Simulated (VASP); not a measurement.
Set up this calculation in VASP 6.6.1, as the native input.

```
Task                   : relaxation of cell and atoms
Functional             : r2SCAN
Potentials or basis    : VASP PAW PBE potentials, release 64 (C)
Cutoff                 : 600 eV
k mesh                 : 15 × 15 × 4
Occupations            : methfessel-paxton, width 0.15 eV
Spin                   : no spin polarisation
Target pressure        : 2 GPa
Dipole correction      : no
Further INCAR settings : ALGO = Normal; EDIFF = 1e-06; IBRION = 2; EDIFFG = -0.005; NSW = 80; ISIF = 3
```

The system is C, a slab with vacuum.

```xyz
2
Lattice="2.4562 0.0000 0.0000 -1.2281 2.1271 0.0000 0.0000 0.0000 8.5238" Properties=species:S:1:pos:R:3 pbc="T T T"
C     0.0000    1.4181    0.0000
C     1.2281    0.7090    0.0000
```

One way to write it, as run:

POSCAR

```
C
1.0
    2.4561701600      0.0000000000      0.0000000000
   -1.2280850800      2.1271057600      0.0000000000
    0.0000000000      0.0000000000      8.5238033600
C
2
Direct
    0.3333333300      0.6666666682      0.0000000000
    0.6666666700      0.3333333318      0.0000000000
```

INCAR.step1

```
SYSTEM = C
ALGO     = Normal         ! electronic algorithm
EDIFF    = 1E-4           ! SCF threshold, eV
ENCUT    = 600            ! plane-wave cutoff, eV
GGA      = PE             ! functional
ISMEAR   = 1              ! smearing method
LASPH    = .TRUE.         ! aspherical terms in the spheres
LCHARG   = .FALSE.        ! write CHGCAR
LREAL    = .FALSE.        ! projectors in reciprocal space
LWAVE    = .TRUE.         ! write WAVECAR
NELM     = 60             ! most SCF steps
PREC     = Accurate       ! precision mode
SIGMA    = 0.15           ! smearing width, eV
```

INCAR.step2

```
SYSTEM = C
ALGO     = Normal         ! electronic algorithm
EDIFF    = 1E-6           ! SCF threshold, eV
EDIFFG   = -0.005         ! ionic threshold
ENCUT    = 600            ! plane-wave cutoff, eV
IBRION   = 2              ! ionic algorithm
ISIF     = 3              ! what is computed and relaxed
ISMEAR   = 1              ! smearing method
ISTART   = 1            
LASPH    = .TRUE.         ! aspherical terms in the spheres
LCHARG   = .FALSE.        ! write CHGCAR
LMIXTAU  = .TRUE.       
LREAL    = .FALSE.        ! projectors in reciprocal space
LWAVE    = .FALSE.        ! write WAVECAR
METAGGA  = R2SCAN         ! meta-GGA
NELM     = 60             ! most SCF steps
NSW      = 80             ! ionic steps
PREC     = Accurate       ! precision mode
PSTRESS  = 20.0         
SIGMA    = 0.15           ! smearing width, eV
```

KPOINTS

```
k-points
0
G
  15 15 4
  0 0 0
```

Potentials or basis: VASP PAW PBE potentials, release 64 (C).

The run is started by

```bash
$ cat potpaw_PBE.64/C/POTCAR > POTCAR
$ cp INCAR.step1 INCAR
$ mpirun -np 1 vasp_std > vasp.out
$ cp INCAR.step2 INCAR
$ mpirun -np 1 vasp_std > vasp.out
```

Results of the run:

```json
{
  "Relaxed volume": "9.11 Å³/atom",
  "Relaxed cell": "a = 2.452 Å, b = 2.452 Å, c = 3.501 Å, α = 90.00°, β = 90.00°, γ = 120.00°",
  "Space group after relaxing (to 0.1 Å)": "P6/mmm (No. 191)",
  "Energy change on relaxing (the run minimises the enthalpy)": "-17.1 meV/atom",
  "Ionic steps": "17",
  "Band gap on the k mesh": "zero (bands 4 and 5 overlap by 1.10 eV)"
}
```

Caveat: the cell is relaxed towards a set pressure, so the run minimises the enthalpy, not the energy; the volume moved by over 15 % at a fixed basis, so the end points are rough; there is no dipole correction, which matters where the two faces differ; the relaxation moved the vacuum too, so the length across it says nothing of the material; the PAW data sets were made with another functional, which shifts forces and pressure a little.

Wall time 52 min on 1 thread of Intel Xeon 8259CL, with other jobs on the host, peak memory 0.2 GiB.
